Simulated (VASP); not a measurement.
A run of VASP 6.6.1 is set up as follows.

File INCAR:

```
SYSTEM = GaN
ALGO = Normal
EDIFF = 1E-6
ENCUT = 520
GGA = PE
ISIF = 2
ISMEAR = 0
LASPH = .True.
LCHARG = .False.
LREAL = .False.
LWAVE = .False.
NBANDS = 66
NELM = 100
PREC = Accurate
SIGMA = 0.05
```

Contents of KPOINTS:

```
k-points
0
Gamma
  10 10 2
  0 0 0
```

File POSCAR:

```
GaN
1.0
    2.2535006075     -2.2535006075      0.0000000000
    2.2535006075      0.0000000000     -2.2535006075
    9.7653195325      8.6383438787      8.6383438787
Ga N
6 6
Direct
    0.6562534733      0.6562534733      0.0624666667
   -0.1493298600     -0.1493298600      0.8958000000
    0.2951368067      0.2951368067      0.2291333333
    0.5729034733      0.5729034733      0.5624666667
   -0.0659798600     -0.0659798600      0.3958000000
    0.2117868067      0.2117868067      0.7291333333
    0.5937409733      0.5937409733      0.4374666667
    0.9548576400      0.9548576400      0.2708000000
    0.2326243067      0.2326243067      0.6041333333
    0.5103909733      0.5103909733      0.9374666667
   -0.1284923600     -0.1284923600      0.7708000000
    0.3159743067      0.3159743067      0.1041333333
```

Potentials or basis: VASP PAW PBE potentials, release 64 (Ga_d, N).

Command:

```bash
$ cat potpaw_PBE.64/Ga_d/POTCAR potpaw_PBE.64/N/POTCAR > POTCAR
$ mpirun -np 1 vasp_std > vasp.out
```

(1) What does it give for the largest force?

(2) Estimate the band gap on the k mesh.

Answers

(1) 1.423 eV/Å.

(2) 1.27 eV.

Caveat: forces of over 1 eV/Å act on the atoms, so gaps and moduli don't describe the material at rest.

Cost: the PBE single point behind this (12 atoms in its input) took 19 min (wall time) on one MPI rank of Intel Xeon 8259CL. The host was shared, so the time is rough.
